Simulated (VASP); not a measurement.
# CoSi (P2_13) in VASP: further runs

CoSi is run at these levels: PBE; tasks: relaxation of the atoms, single point.

Everything below comes from runs of VASP 6.6.1. Logs are shortened: lines on timing, memory, paths and dates and some standing lists are left out, and cuts for length are marked.

### Step 1. The cell of the first run

Symmetry: P2_13, No. 198, cubic system. The conventional cell has a = 4.518 Å, b = 4.518 Å, c = 4.518 Å, α = 90.00°, β = 90.00°, γ = 90.00°. Co (site symmetry 3) has 7 Si at 2.35 to 2.49 Å and 6 Co at 2.78 Å within 3.1 Å. Within 3.1 Å of Si (site symmetry 3) lie 7 Co at 2.35 to 2.49 Å and 6 Si at 2.80 Å.

### Step 2. Relaxation of the atoms, PBE (11.53 Å³/atom)

INCAR

```
PREC = Accurate
ENCUT = 520
EDIFF = 1E-6
ISMEAR = 0
SIGMA = 0.1
LREAL = False
LASPH = True
NELM = 60
ALGO = Normal
ISIF = 2
LWAVE = False
LCHARG = False
GGA = PE
IBRION = 2
NSW = 50
EDIFFG = -0.01
```

KPOINTS

```
regular mesh
0
Gamma
  8 8 8
```

POSCAR

```
CoSi
1.0
    4.5177505234      0.0000000000      0.0000000000
    0.0000000000      4.5177505234      0.0000000000
    0.0000000000      0.0000000000      4.5177505234
Co Si
4 4
Direct
    0.1436093693      0.1436093693      0.1436093693
    0.3563906307      0.8563906307      0.6436093693
    0.6436093693      0.3563906307      0.8563906307
    0.8563906307      0.6436093693      0.3563906307
    0.8427832768      0.8427832768      0.8427832768
    0.6572167232      0.1572167232      0.3427832768
    0.3427832768      0.6572167232      0.1572167232
    0.1572167232      0.3427832768      0.6572167232
```

Potentials or basis: VASP PAW PBE potentials, release 64 (Co, Si).

Command:

```
$ cat potpaw_PBE.64/Co/POTCAR potpaw_PBE.64/Si/POTCAR > POTCAR
$ mpirun -np 1 vasp_std > vasp.out
```

OUTCAR:

```text
PREC = Accurate
   ENCUT = 520
   EDIFF = 1E-6
   ISMEAR = 0
   LREAL = False
   LASPH = True
   NELM = 60
   ISIF = 2
   GGA = PE
   IBRION = 2
   NSW = 50
   EDIFFG = -0.01

 ion  position               nearest neighbor table
   1  0.144  0.144  0.144-   5 2.35   6 2.38   7 2.38   8 2.38   7 2.49   8 2.49   6 2.49   3 2.78
                             4 2.78   2 2.78   2 2.78   4 2.78   3 2.78
   2  0.356  0.856  0.644-   6 2.35   5 2.38   7 2.38   8 2.38   7 2.49   8 2.49   5 2.49   1 2.78
                             1 2.78   3 2.78   3 2.78   4 2.78   4 2.78
   3  0.644  0.356  0.856-   7 2.35   6 2.38   5 2.38   8 2.38   8 2.49   6 2.49   5 2.49   1 2.78
                             4 2.78   2 2.78   2 2.78   4 2.78   1 2.78
   4  0.856  0.644  0.356-   8 2.35   6 2.38   7 2.38   5 2.38   6 2.49   5 2.49   7 2.49   1 2.78
                             3 2.78   2 2.78   1 2.78   2 2.78   3 2.78
   5  0.843  0.843  0.843-   1 2.35   2 2.38   3 2.38   4 2.38   3 2.49   4 2.49   2 2.49   6 2.80
                             7 2.80   8 2.80   6 2.80   8 2.80   7 2.80
   6  0.657  0.157  0.343-   2 2.35   1 2.38   3 2.38   4 2.38   3 2.49   4 2.49   1 2.49   8 2.80
                             5 2.80   5 2.80   7 2.80   7 2.80   8 2.80
   7  0.343  0.657  0.157-   3 2.35   2 2.38   1 2.38   4 2.38   4 2.49   2 2.49   1 2.49   8 2.80
                             5 2.80   8 2.80   6 2.80   6 2.80   5 2.80
   8  0.157  0.343  0.657-   4 2.35   2 2.38   3 2.38   1 2.38   2 2.49   1 2.49   3 2.49   7 2.80
                             5 2.80   7 2.80   5 2.80   6 2.80   6 2.80

  LATTYP: Found a simple cubic cell.
 ALAT       =     4.5177505234

  Lattice vectors:

 A1 = (   4.5177505234,   0.0000000000,   0.0000000000)
 A2 = (   0.0000000000,   4.5177505234,   0.0000000000)
 A3 = (   0.0000000000,   0.0000000000,   4.5177505234)

Analysis of symmetry for initial positions (statically):
=====================================================================
 Subroutine PRICEL returns:
 Original cell was already a primitive cell.

 Routine SETGRP: Setting up the symmetry group for a
 simple cubic supercell.

 Subroutine GETGRP returns: Found 12 space group operations
 (whereof  3 operations were pure point group operations)
 out of a pool of 48 trial point group operations.

The static configuration has the point symmetry C_3 .
 The point group associated with its full space group is T   .

Analysis of symmetry for dynamics (positions and initial velocities):
=====================================================================
 Subroutine PRICEL returns:
 Original cell was already a primitive cell.

 Routine SETGRP: Setting up the symmetry group for a
 simple cubic supercell.

 Subroutine GETGRP returns: Found 12 space group operations
 (whereof  3 operations were pure point group operations)
 out of a pool of 48 trial point group operations.

The dynamic configuration has the point symmetry C_3 .
 The point group associated with its full space group is T   .

 Subroutine INISYM returns: Found 12 space group operations
 (whereof  3 operations are pure point group operations),
 and found     1 'primitive' translations

----------------------------------------------------------------------------------------

                                     Primitive cell

  volume of cell :      92.2076

  direct lattice vectors                    reciprocal lattice vectors
     4.517750523  0.000000000  0.000000000     0.221349097  0.000000000  0.000000000
     0.000000000  4.517750523  0.000000000     0.000000000  0.221349097  0.000000000
     0.000000000  0.000000000  4.517750523     0.000000000  0.000000000  0.221349097

  length of vectors
     4.517750523  4.517750523  4.517750523     0.221349097  0.221349097  0.221349097

  position of ions in fractional coordinates (direct lattice)
     0.143609369  0.143609369  0.143609369
     0.356390631  0.856390631  0.643609369
     0.643609369  0.356390631  0.856390631
     0.856390631  0.643609369  0.356390631
     0.842783277  0.842783277  0.842783277
     0.657216723  0.157216723  0.342783277
     0.342783277  0.657216723  0.157216723
     0.157216723  0.342783277  0.657216723

  ion indices of the primitive-cell ions
   primitive index   ion index
                 1           1
                 2           2
                 3           3
                 4           4
                 5           5
                 6           6
                 7           7
                 8           8

----------------------------------------------------------------------------------------

 KPOINTS: regular mesh

Automatic generation of k-mesh.
 Grid dimensions read from file:
 generate k-points for:    8    8    8

 Generating k-lattice:

  Cartesian coordinates                     Fractional coordinates (reciprocal lattice)
     0.027668637  0.000000000  0.000000000     0.125000000  0.000000000  0.000000000
[... 30 lines left out ...]
   dimension x,y,z NGXF=    72 NGYF=   72 NGZF=   72
   ions per type =               4   4
   NGX,Y,Z   is equivalent  to a cutoff of  13.25, 13.25, 13.25 a.u.
   NGXF,Y,Z  is equivalent  to a cutoff of  26.49, 26.49, 26.49 a.u.
 SYSTEM =  unknown system
   PREC   = accura    normal or accurate (medium, high low for compatibility)
   ISTART =      0    job   : 0-new  1-cont  2-samecut
   ICHARG =      2    charge: 1-file 2-atom 10-const
   ISPIN  =      1    spin polarized calculation?
   LNONCOLLINEAR =      F non collinear calculations
   LSORBIT =      F    spin-orbit coupling
   LASPH  =      T    aspherical Exc in radial PAW
   ENCUT  =  520.0 eV  38.22 Ry    6.18 a.u.   8.40  8.40  8.40*2*pi/ulx,y,z
   NELM   =     60;   NELMIN=  2; NELMDL= -5     # of ELM steps
   EDIFF  = 0.1E-05   stopping-criterion for ELM
   LREAL  =      F    real-space projection
   EDIFFG = -.1E-01   stopping-criterion for IOM
   NSW    =     50    number of steps for IOM
   IBRION =      2    ionic relax: 0-MD 1-quasi-New 2-CG
   NFREE  =      1    steps in history (QN), initial steepest desc. (CG)
   ISIF   =      2    stress and relaxation
   ISYM   =      2    0-nonsym 1-usesym 2-fastsym
   POTIM  = 0.5000    time-step for ionic-motion
   TEBEG  =    0.0;   TEEND  =   0.0 temperature during run
   PSTRESS=    0.0 pullay stress
   NELECT =      52.0000    total number of electrons
   NUPDOWN=      -1.0000    fix difference up-down
   EMIN   =  10.00;   EMAX   =-10.00  energy-range for DOS
   EFERMI =   0.00;   METHOD = LEGACY
   ISMEAR =     0;   SIGMA  =   0.10  broadening in eV -4-tet -1-fermi 0-gaus
   EFERMI_NEDOS =   21; number of points for ismear=-14 and -15
   IALGO  =     38    algorithm
   IMIX   =      4    mixing-type and parameters
     AMIX     =   0.40;   BMIX     =  1.00
     AMIX_MAG =   1.60;   BMIX_MAG =  1.00
  volume/ion in A,a.u.               =      11.53        77.78
  Fermi-wavevector in a.u.,A,eV,Ry     =   1.352551  2.555951 24.890425  1.829395
  Thomas-Fermi vector in A             =   2.479880
   LORBIT       =      0    0 simple, 1 ext, 2 COOP (PROOUT), +10 PAW based schemes
   GGA     = PE    functional components
   LHFCALC =     F    Hartree Fock is set to
   AEXX    =    0.0000 exact exchange contribution
   IVDW    =     0    specifies the selected vdW correction
   LEPSILON=     F    determine dielectric tensor
   LRPA    =     F    only Hartree local field effects (RPA)
 conjugate gradient relaxation of ions
 non-spin polarized calculation
 Gauss-broadening in eV      SIGMA  =   0.10
  energy-cutoff  :      520.00
  volume of cell :       92.21
 maximum number of plane-waves:      2517
 NGX is ok and might be reduce to    36

--------------------------------------- Ionic step        1  -------------------------------------------

 number of electron      52.0000017 magnetization

 Free energy of the ion-electron system (eV)
  ---------------------------------------------------
  ext. energy  EPLUGINS =         0.00000000
  ---------------------------------------------------
  free energy    TOTEN  =       -54.55559424 eV

  energy without entropy =      -54.54763626  energy(sigma->0) =      -54.55161525

------------------------ aborting loop because EDIFF is reached ----------------------------------------

  FORCE on cell =-STRESS in cart. coord.  units (eV):
  Direction    XX          YY          ZZ          XY          YZ          ZX
  --------------------------------------------------------------------------------------
  -------------------------------------------------------------------------------------
  Total       -6.5463505     -6.5463505     -6.5463505      0.0000000     -0.0000000      0.0000000
  in kB     -113.7478245   -113.7478245   -113.7478245      0.0000000     -0.0000000      0.0000000
  external PRESSURE =    -113.7478245 kB  Pullay stress =       0.0000000 kB
[... 111 lines left out ...]
  energy  without entropy=      -54.5492927698  energy(sigma->0) =      -54.55334199

--------------------------------------- Ionic step        4  -------------------------------------------

 number of electron      51.9999994 magnetization

 Free energy of the ion-electron system (eV)
  ---------------------------------------------------
  ext. energy  EPLUGINS =         0.00000000
  ---------------------------------------------------
  free energy    TOTEN  =       -54.55757462 eV

  energy without entropy =      -54.54947569  energy(sigma->0) =      -54.55352515

 E-fermi :  11.2550     XC(G=0): -12.5734

 val. band max:       11.2289643038   @ k =   0.5000   0.5000   0.3750
 cond. band min:      11.3544659627   @ k =   0.5000   0.3750   0.3750
 fundamental gap:      0.1255016589
 Fermi energy:        11.2550271910

 k-point     1 :       0.0000    0.0000    0.0000
  band No.  band energies     occupation
      1      -1.9531      2.00000
      2       3.3314      2.00000
      3       3.3314      2.00000
      4       3.3314      2.00000
      5       6.0296      2.00000
      6       6.0296      2.00000
[... 805 lines left out ...]
     30      13.0614      0.00000
     31      13.8521      0.00000

 [... further k-points ...]
[... 5 lines left out ...]
  --------------------------------------------------------------------------------------
  -------------------------------------------------------------------------------------
  Total       -6.3966970     -6.3966970     -6.3966970      0.0000000      0.0000000      0.0000000
  in kB     -111.1474824   -111.1474824   -111.1474824      0.0000000      0.0000000      0.0000000
  external PRESSURE =    -111.1474824 kB  Pullay stress =       0.0000000 kB
[... 23 lines left out ...]
  FREE ENERGIE OF THE ION-ELECTRON SYSTEM (eV)
  ---------------------------------------------------
  free  energy   TOTEN  =       -54.5575746212 eV

  energy  without entropy=      -54.5494756882  energy(sigma->0) =      -54.55352515

 reached required accuracy - stopping structural energy minimisation
```

Run time: 2.3 min. Hardware: 1 thread of Intel Xeon 6975P-C (Granite Rapids), shared host; peak memory 0.26 GiB.

Results:

```
Free energy                  : -54.5576 eV
Energy gained by relaxing    : 0.2 meV/atom
Ionic steps                  : 4
Pressure after relaxing      : -11.1 GPa
Largest force after relaxing : 0.008 eV/Å
Band gap on the k mesh       : zero (bands 26 and 27 overlap by 0.19 eV)
```

Forces on the atoms (eV/Å):
```
Co  -0.004 -0.004 -0.004
Co   0.004  0.004 -0.004
Co  -0.004  0.004  0.004
Co   0.004 -0.004  0.004
Si   0.005  0.005  0.005
Si  -0.005 -0.005  0.005
Si   0.005 -0.005 -0.005
Si  -0.005  0.005 -0.005
```

Step by step:
```tsv
step	energy change (eV)	largest force (eV/Å)	pressure (GPa)
1	0.0000	0.0612	-11.37
2	-0.0009	0.0483	-11.29
3	-0.0018	0.0255	-11.14
4	-0.0020	0.0082	-11.11
```

Final structure:
```yaml
crystal:
  lattice:
    - [4.51775, 0.00000, 0.00000]
    - [0.00000, 4.51775, 0.00000]
    - [0.00000, 0.00000, 4.51775]
  atoms:
    - { symbol: Co, position: [0.14208, 0.14208, 0.14208] }
    - { symbol: Co, position: [0.35792, 0.85792, 0.64208] }
    - { symbol: Co, position: [0.64208, 0.35792, 0.85792] }
    - { symbol: Co, position: [0.85792, 0.64208, 0.35792] }
    - { symbol: Si, position: [0.84207, 0.84207, 0.84207] }
    - { symbol: Si, position: [0.65793, 0.15793, 0.34207] }
    - { symbol: Si, position: [0.34207, 0.65793, 0.15793] }
    - { symbol: Si, position: [0.15793, 0.34207, 0.65793] }
```

Spin polarisation is off, so any magnetic state and its effect on volume and gap are missing.

### Step 3. Single point, PBE (9.57 Å³/atom)

This run uses another cell than the first one, of 9.57 Å³/atom.

INCAR

```
SYSTEM = CoSi
ALGO = Normal
EDIFF = 1E-7
ENCUT = 520
GGA = PE
ISIF = 2
ISMEAR = 0
LASPH = .TRUE.
LCHARG = .TRUE.
LELF = .TRUE.
LREAL = .FALSE.
LVHAR = .TRUE.
LWAVE = .FALSE.
NBANDS = 36
NELM = 100
PREC = Accurate
SIGMA = 0.1
```

KPOINTS

```
k-points
0
G
  8 8 8
  0 0 0
```

POSCAR

```
CoSi
1.0
    4.2460116343      0.0000000000      0.0000000000
    0.0000000000      4.2460116343      0.0000000000
    0.0000000000      0.0000000000      4.2460116343
Co Si
4 4
Direct
    0.1481689644      0.1481689644      0.1481689644
    0.3518310356      0.8518310356      0.6481689644
    0.6481689644      0.3518310356      0.8518310356
    0.8518310356      0.6481689644      0.3518310356
    0.8445039548      0.8445039548      0.8445039548
    0.6554960452      0.1554960452      0.3445039548
    0.3445039548      0.6554960452      0.1554960452
    0.1554960452      0.3445039548      0.6554960452
```

Potentials or basis: VASP PAW PBE potentials, release 64 (Co, Si).

Command:

```
$ cat potpaw_PBE.64/Co/POTCAR potpaw_PBE.64/Si/POTCAR > POTCAR
$ mpirun -np 1 vasp_std > vasp.out
```

It took 54 s on 1 thread of AMD EPYC 9R45 (Zen 5), shared host; peak memory 0.2 GiB.

Results (log left out):

```
Free energy            : -53.6675 eV
Pressure               : 37.7 GPa
Band gap on the k mesh : zero (bands 26 and 27 overlap by 0.25 eV)
```

Forces in eV/Å, atoms in the order of the input:
```
Co   0.000  0.000  0.000
Co   0.000  0.000  0.000
Co   0.000  0.000  0.000
Co   0.000  0.000  0.000
Si   0.001  0.001  0.001
Si  -0.001 -0.001  0.001
Si   0.001 -0.001 -0.001
Si  -0.001  0.001 -0.001
```

Levels at points of the mesh, in eV from the Fermi level:
```csv
k point,band 22,band 23,band 24,band 25,band 26,band 27,band 28,band 29,band 30,band 31
"(0.00, 0.00, 0.00)",-1.10,-0.95,-0.95,-0.01,-0.01,-0.01,3.10,3.10,3.10,3.29
"(0.50, 0.00, 0.00)",-1.26,-0.77,-0.77,-0.59,-0.59,1.16,1.16,1.93,1.93,4.71
"(0.50, 0.50, 0.00)",-1.76,-1.20,-1.20,-0.06,-0.06,0.74,0.74,2.51,2.51,2.96
"(0.50, 0.50, 0.50)",-1.49,-1.49,-1.49,-0.27,-0.27,-0.27,-0.27,6.29,6.29,6.29
```

Caveat: the cell stands under pressure. Spin polarisation is off, so any magnetic state and its effect on volume and gap are missing.

### Step 4. Single point, PBE (9.89 Å³/atom)

This run uses another cell than the first one, of 9.89 Å³/atom.

INCAR

```
SYSTEM = CoSi
  PREC = Accurate
  ENCUT = 520
  EDIFF = 1E-7
  ISMEAR = 0
  SIGMA = 0.1
  LREAL = .False.
  LASPH = .True.
  NELM = 60
  ALGO = Normal
  ISIF = 2
  LWAVE = .False.
  LCHARG = .True.
  GGA = PE
  LELF = .True.
  LVHAR = .True.
  NBANDS = 36
```

KPOINTS

```
regular mesh
0
Gamma
  8 8 8
  0 0 0
```

POSCAR

```
CoSi
1.0
    4.2937236237      0.0000000000      0.0000000000
    0.0000000000      4.2937236237      0.0000000000
    0.0000000000      0.0000000000      4.2937236237
Co Si
4 4
Direct
    0.1475963908      0.1475963908      0.1475963908
    0.3524036092      0.8524036092      0.6475963908
    0.6475963908      0.3524036092      0.8524036092
    0.8524036092      0.6475963908      0.3524036092
    0.8442228912      0.8442228912      0.8442228912
    0.6557771088      0.1557771088      0.3442228912
    0.3442228912      0.6557771088      0.1557771088
    0.1557771088      0.3442228912      0.6557771088
```

Command:

```
$ cat potpaw_PBE.64/Co/POTCAR potpaw_PBE.64/Si/POTCAR > POTCAR
$ mpirun -np 1 vasp_std > vasp.out
```

Wall time 65 s (1 thread of AMD EPYC 9R45 (Zen 5), shared host); peak memory 0.21 GiB.

The run converged. Its results:

```yaml
Free_energy: -54.1810 eV
Pressure: 25.7 GPa
Largest_force: 0.003 eV/Å
Band_gap_on_the_k_mesh: zero (bands 26 and 27 overlap by 0.24 eV)
```

Forces on the atoms (eV/Å):
```
Co   0.000  0.000  0.000
Co   0.000  0.000  0.000
Co   0.000  0.000  0.000
Co   0.000  0.000  0.000
Si   0.002  0.002  0.002
Si  -0.002 -0.002  0.002
Si   0.002 -0.002 -0.002
Si  -0.002  0.002 -0.002
```

Levels at points of the mesh, in eV from the Fermi level:
```tsv
k point	band 22	band 23	band 24	band 25	band 26	band 27	band 28	band 29	band 30	band 31
(0.00, 0.00, 0.00)	-1.05	-0.90	-0.90	-0.01	-0.01	-0.01	2.93	2.93	2.93	3.18
(0.50, 0.00, 0.00)	-1.20	-0.73	-0.73	-0.57	-0.57	1.12	1.12	1.81	1.81	4.59
(0.50, 0.50, 0.00)	-1.68	-1.14	-1.14	-0.06	-0.06	0.69	0.69	2.37	2.37	2.83
(0.50, 0.50, 0.50)	-1.42	-1.42	-1.42	-0.26	-0.26	-0.26	-0.26	6.06	6.06	6.06
```

Caveat: the cell stands under pressure. Spin polarisation is off, so any magnetic state and its effect on volume and gap are missing.

### Step 5. Single point, PBE (10.22 Å³/atom)

This run uses another cell than the first one, of 10.22 Å³/atom.

INCAR

```
SYSTEM = CoSi
PREC = Accurate
ENCUT = 520
EDIFF = 1E-6
ISMEAR = 0
SIGMA = 0.1
LREAL = .False.
LASPH = .True.
NELM = 100
ALGO = Normal
ISIF = 2
LWAVE = .False.
LCHARG = .False.
GGA = PE
NBANDS = 36
```

KPOINTS is that of step 4.

POSCAR

```
CoSi
1.0
    4.3403981893      0.0000000000      0.0000000000
    0.0000000000      4.3403981893      0.0000000000
    0.0000000000      0.0000000000      4.3403981893
Co Si
4 4
Direct
    0.1469179732      0.1469179732      0.1469179732
    0.3530820268      0.8530820268      0.6469179732
    0.6469179732      0.3530820268      0.8530820268
    0.8530820268      0.6469179732      0.3530820268
    0.8439032053      0.8439032053      0.8439032053
    0.6560967947      0.1560967947      0.3439032053
    0.3439032053      0.6560967947      0.1560967947
    0.1560967947      0.3439032053      0.6560967947
```

Command:

```
$ cat potpaw_PBE.64/Co/POTCAR potpaw_PBE.64/Si/POTCAR > POTCAR
$ mpirun -np 1 vasp_std > vasp.out
```

Run time: 53 s. Hardware: 1 thread of AMD EPYC 9R45 (Zen 5), shared host; peak memory 0.21 GiB.

Results (log left out):

| Item | Value |
| --- | --- |
| Free energy | -54.5146 eV |
| Pressure | 15.6 GPa |
| Largest force | 0.005 eV/Å |
| Band gap on the k mesh | zero (bands 26 and 27 overlap by 0.23 eV) |

Forces in eV/Å, atoms in the order of the input:
```
Co   0.000  0.000  0.000
Co   0.000  0.000  0.000
Co   0.000  0.000  0.000
Co   0.000  0.000  0.000
Si   0.003  0.003  0.003
Si  -0.003 -0.003  0.003
Si   0.003 -0.003 -0.003
Si  -0.003  0.003 -0.003
```

Levels at points of the mesh, in eV from the Fermi level:
| k point | band 23 | band 24 | band 25 | band 26 | band 27 | band 28 | band 29 | band 30 |
| --- | --- | --- | --- | --- | --- | --- | --- | --- |
| (0.00, 0.00, 0.00) | -0.86 | -0.86 | -0.02 | -0.02 | -0.02 | 2.77 | 2.77 | 2.77 |
| (0.50, 0.00, 0.00) | -0.71 | -0.71 | -0.54 | -0.54 | 1.07 | 1.07 | 1.69 | 1.69 |
| (0.50, 0.50, 0.00) | -1.09 | -1.09 | -0.05 | -0.05 | 0.65 | 0.65 | 2.23 | 2.23 |
| (0.50, 0.50, 0.50) | -1.35 | -1.35 | -0.25 | -0.25 | -0.25 | -0.25 | 5.83 | 5.83 |

Caveat: the cell stands under pressure.

### Step 6. Overview

| task | cell | gap on the mesh (eV) | pressure (GPa) |
| --- | --- | --- | --- |
| relaxation of the atoms | atoms relaxed from a = 4.518 Å, 8 atoms, atomic positions A | none | -11.1 |
| single point | a = 4.246 Å, 8 atoms, atomic positions B | none | 37.7 |
| single point | a = 4.294 Å, 8 atoms, atomic positions C | none | 25.7 |
| single point | a = 4.340 Å, 8 atoms, atomic positions D | none | 15.6 |

Alike in all rows: level PBE; potentials or basis VASP PAW PBE potentials, release 64 (Co, Si); no spin polarisation; k mesh 8 × 8 × 8; cutoff (eV) 520; smearing gaussian 0.1 eV.

Caveats: the cell stands under pressure (at least some runs).

Absolute energies hang on the potentials; compare differences alone.

The gap in the log of VASP goes by the Fermi energy; the results here count the filled bands.